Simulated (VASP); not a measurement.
Set up this calculation in VASP 6.6.1, as the native input.

| Property | Result |
| --- | --- |
| Task | single point |
| Functional | PBEsol |
| Potentials or basis | VASP PAW PBE potentials, release 64 (K_sv, Cl) |
| Cutoff | 500 eV |
| k mesh | 3 × 3 × 2 |
| Occupations | gaussian, width 0.01 eV |
| Spin | no spin polarisation |
| Dipole correction | no |
| Further INCAR settings | ALGO = Normal; EDIFF = 1e-06; NBANDS = 24 |

The structure of KCl lies in POSCAR:

```
KCl
1.0
    4.3400788661      0.0000000000      0.0000000000
   -2.1700394331      3.7586185525      0.0000000000
    0.0000000000      0.0000000000      7.6359739997
K Cl
2 2
Direct
    0.0000000000      0.0000000000      0.0000000000
    0.0000000000      0.0000000000      0.5000000000
    0.3333333333      0.6666666667      0.2500000000
    0.6666666667      0.3333333333      0.7500000000
```

One way to write it, as run:

INCAR

```
SYSTEM = KCl
PREC = Accurate
ENCUT = 500
EDIFF = 1E-6
ISMEAR = 0
SIGMA = 0.01
LREAL = .FALSE.
LASPH = .TRUE.
NELM = 120
ALGO = Normal
ISIF = 2
LWAVE = .FALSE.
LCHARG = .FALSE.
GGA = PS
NBANDS = 24
GGA_COMPAT = .FALSE.
```

KPOINTS

```
regular mesh
0
G
  3 3 2
  0 0 0
```

Potentials or basis: VASP PAW PBE potentials, release 64 (K_sv, Cl).

Command:

```console
$ cat potpaw_PBE.64/K_sv/POTCAR potpaw_PBE.64/Cl/POTCAR > POTCAR
$ mpirun -np 1 vasp_std > vasp.out
```

Results of the run:

```
Pressure               : -0.3 GPa
Band gap on the k mesh : 4.96 eV
```

Caveat: the k points lie up to 0.56 Å⁻¹ apart; the PAW data sets were made with another functional, which shifts forces and pressure a little.

Wall time 22 s on 1 thread of AMD EPYC 7R43 64-Core Processor (Zen 3), on a shared host, peak memory 0.19 GiB.
